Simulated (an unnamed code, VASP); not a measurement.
## SnSO: VASP beside the unnamed code

POSCAR

```
SnSO
1.0
    3.4272658752      0.0000000000      0.0000000000
   -1.7136329376      2.9680993135      0.0000000000
    0.0000000000      0.0000000000     29.1107887816
Sn O S
1 1 1
Direct
    0.0000000000      0.0000000000      0.3160354285
    0.3333333333      0.6666666667      0.3476726641
    0.6666666667      0.3333333333      0.2637830929
```

File INCAR.step1:

```
SYSTEM = SnSO
ALGO = Normal
DIPOL = 0.5 0.5 0.309
EDIFF = 1E-4
ENCUT = 520
GGA = PE
IDIPOL = 3
ISMEAR = 0
LASPH = .TRUE.
LCHARG = .FALSE.
LDIPOL = .TRUE.
LREAL = .FALSE.
LWAVE = .TRUE.
NBANDS = 20
NELM = 100
PREC = Accurate
SIGMA = 0.01
```

Contents of INCAR.step2:

```
SYSTEM = SnSO
ALGO = Normal
DIPOL = 0.5 0.5 0.309
EDIFF = 1E-6
ENCUT = 520
IDIPOL = 3
ISIF = 2
ISMEAR = 0
ISTART = 1
LASPH = .TRUE.
LCHARG = .FALSE.
LDIPOL = .TRUE.
LMIXTAU = .TRUE.
LREAL = .FALSE.
LWAVE = .FALSE.
METAGGA = R2SCAN
NBANDS = 20
NELM = 100
PREC = Accurate
SIGMA = 0.01
```

KPOINTS

```
k-points
0
G
  6 6 1
  0 0 0
```

Input for the unnamed code:

```yaml
crystal:
  lattice:
    - [3.4272658752, 0.0, 0.0]
    - [-1.7136329376, 2.9680993135, 0.0]
    - [0.0, 0.0, 29.1107887816]
  atoms:
    - { symbol: Sn, position: [0.0, 0.0, 0.3160354285] }
    - { symbol: O, position: [0.3333333333, 0.6666666667, 0.3476726641] }
    - { symbol: S, position: [0.6666666667, 0.3333333333, 0.2637830929] }
  periodic: [true, true, false]
kpoints:
  mp_grid: { grid: [6, 6, 1] }
hamiltonian:
  xc: r2scan
scf:
  occupations: { method: fixed }
output:
  optics:
    e_range: [0, 12]
    de: 0.05
    sigma: 0.1
    bands: { spectra_wanted_up_to: 12 }
  write_density: true
  write_potential: true
  elf: true
  volumetric_format: npy
```

Alike in both runs: task single point; functional r2SCAN; k mesh 6 × 6 × 1; no spin polarisation.

|  | VASP | unnamed code |
| --- | --- | --- |
| version | VASP 6.6.1 | unnamed code |
| potentials or method | VASP PAW PBE potentials, release 64 (Sn_d, O, S) | plane waves, PAW |
| plane-wave cutoff (eV) | 520 | 500 |
| occupations | gaussian, width 0.01 eV | fixed |
| valence electrons in the cell | 26 | 26 |

|  | VASP | unnamed code | unnamed code less VASP |
| --- | --- | --- | --- |
| gap on the k mesh at the Fermi level (eV) | 1.24 | 1.26 | +0.020 |

VASP's potentials were made for PBE, not for r2SCAN. The unnamed code's warnings: xc potential rough in thin density.

Run times:

- unnamed code: 31 s of wall time on 2 threads of an AMD EPYC 7R13 (Zen 3), started by `dft run input.yaml --threads 2 --pin off --max-ram 20275MiB --backend cpu --events-out ev --progress --plain --runs-dir out`.

Each time is that of a single run on a host shared with other jobs, which can slow it. A run may also have computed things that aren't shown. The unnamed code was a development build.
